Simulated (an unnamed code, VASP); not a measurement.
**One calculation of Be3Ru, two programs**

Contents of INCAR:

```
ALGO = Normal
EDIFF = 1E-6
ENCUT = 520
ISIF = 2
ISMEAR = -1
LASPH = True
LCHARG = False
LREAL = False
LWAVE = False
NBANDS = 18
NELM = 100
PREC = Accurate
SIGMA = 0.05
```

KPOINTS

```
k-points
0
Gamma
  11 11 11
```

The input POSCAR:

```
Be3Ru
1.0
   -1.5825543000      1.5825543000      3.7486461000
    1.5825543000     -1.5825543000      3.7486461000
    1.5825543000      1.5825543000     -3.7486461000
Be Ru
3 1
Direct
    0.7500000000      0.3131889850      0.5631889850
    0.2500000000      0.7500000000      0.5000000000
    0.5000000000      0.5000000000      0.0000000000
    0.0000000000      0.0000000000      0.0000000000
```

Input for the unnamed code:

```yaml
crystal:
  lattice:
    - [-1.5825543, 1.5825543, 3.7486461]
    - [1.5825543, -1.5825543, 3.7486461]
    - [1.5825543, 1.5825543, -3.7486461]
  atoms:
    - { symbol: Be, position: [0.75, 0.31318898504778003, 0.56318898504778] }
    - { symbol: Be, position: [0.25, 0.75, 0.5] }
    - { symbol: Be, position: [0.5, 0.5, 0.0] }
    - { symbol: Ru, position: [0.0, 0.0, 0.0] }
kpoints:
  mp_grid:
    grid: [11, 11, 11]
hamiltonian:
  xc: lda
scf:
  occupations:
    method: fermi_dirac
    width: 0.05
output:
  forces: true
```

Alike in both runs: task single point; functional LDA; k mesh 11 × 11 × 11; occupations fermi-dirac, width 0.05 eV; no spin polarisation.

|  | VASP | unnamed code |
| --- | --- | --- |
| version | VASP 6.6.1 | unnamed code |
| potentials or method | VASP PAW LDA potentials, release 64 (Be, Ru_pv), cutoff 520 eV | plane waves, PAW |
| valence electrons in the cell | 20 | 22 |

VASP gave:

```
rms of the force components (eV/Å) : 0.517
```

**Question.** Which values does the unnamed code return?

**Answer.** rms of the force components (eV/Å): 0.515.

LDA's correlation is that of Perdew and Zunger in VASP and of Perdew and Wang (1992) in the unnamed code. Atom by atom the forces differ by 0.002 eV/Å (rms over components). VASP's potentials hold 20 valence electrons a cell and the unnamed code's 22, so a difference there can come from the potentials and not from the codes.
